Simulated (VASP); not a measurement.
Input of a VASP 6.6.1 run:

INCAR

```
SYSTEM = Rb
ALGO     = Normal         ! electronic algorithm
EDIFF    = 1E-6           ! SCF threshold, eV
ENCUT    = 500            ! plane-wave cutoff, eV
GGA      = PS             ! functional
GGA_COMPAT= .FALSE.      
ISIF     = 2              ! what is computed and relaxed
ISMEAR   = -1             ! smearing method
LASPH    = .TRUE.         ! aspherical terms in the spheres
LCHARG   = .FALSE.        ! write CHGCAR
LREAL    = .FALSE.        ! projectors in reciprocal space
LWAVE    = .FALSE.        ! write WAVECAR
NBANDS   = 10             ! bands
NELM     = 120            ! most SCF steps
PREC     = Accurate       ! precision mode
SIGMA    = 0.1            ! smearing width, eV
```

File KPOINTS:

```
k-points
0
G
  4 4 4
  0 0 0
```

Contents of POSCAR:

```
Rb
1.0
    3.1877289300      1.8404361500      2.6221107200
   -3.1877289300      1.8404361500      2.6221107200
    0.0000000000     -3.6808723100      2.6221107200
Rb
1
Direct
    0.5156429500      0.5156429500      0.5156429500
```

Potentials or basis: VASP PAW PBE potentials, release 64 (Rb_sv).

Launch:

```bash
$ cat potpaw_PBE.64/Rb_sv/POTCAR > POTCAR
$ mpirun -np 1 vasp_std > vasp.out
```

What does it give for the pressure?

0.0 GPa.

Estimate the band gap on the k mesh.

zero (an odd number of electrons rules out a gap without spin polarisation).

Caveat: the PAW data sets were made with another functional, which shifts forces and pressure a little.

Run time: the PBEsol single point behind this took 19 s on one MPI rank of Intel Xeon 8259CL. The host was shared with other jobs.
